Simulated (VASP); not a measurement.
Set up this calculation in VASP 6.6.1, as the native input.

```yaml
Task: single point
Functional: LDA
Potentials_or_basis: VASP PAW LDA potentials, release 64 (Ba_sv, F)
Cutoff: 600 eV
k_mesh: 6 × 6 × 6
Occupations: gaussian, width 0.02 eV
Spin: no spin polarisation
Dipole_correction: no
Further_INCAR_settings: ALGO = Normal; EDIFF = 1e-06; NBANDS = 19
```

The structure of BaF2 lies in POSCAR:

```
BaF2
1.0
    0.0000000000      3.0024604260      3.0024604260
    3.0024604260      0.0000000000      3.0024604260
    3.0024604260      3.0024604260      0.0000000000
Ba F
1 2
Direct
    0.0000000000      0.0000000000      0.0000000000
    0.2500000000      0.2500000000      0.2500000000
    0.7500000000      0.7500000000      0.7500000000
```

This cell differs from its parent crystal: functional LDA, strained.

These files were run (other wordings do the same):

INCAR

```
ALGO = Normal
EDIFF = 1E-6
ENCUT = 600
GGA = CA
GGA_COMPAT = False
ISIF = 2
ISMEAR = 0
LASPH = True
LCHARG = False
LREAL = False
LWAVE = False
NBANDS = 19
NELM = 120
PREC = Accurate
SIGMA = 0.02
```

KPOINTS

```
k-points
0
Gamma
  6 6 6
```

Potentials or basis: VASP PAW LDA potentials, release 64 (Ba_sv, F).

The run is started by

```console
$ cat potpaw_LDA.64/Ba_sv/POTCAR potpaw_LDA.64/F/POTCAR > POTCAR
$ mpirun -np 1 vasp_std > vasp.out
```

It gave:

```
Pressure               : 3.2 GPa
Band gap on the k mesh : 6.81 eV, indirect (least direct gap 6.93 eV)
```

Caveat: the cell differs from its parent crystal (functional LDA, strained); spin-orbit coupling is left out, which moves the levels of the heavy elements.

Run time: 22 s on 1 thread of Intel(R) Xeon(R) Platinum 8488C (Sapphire Rapids), on a shared host, peak memory 0.17 GiB.
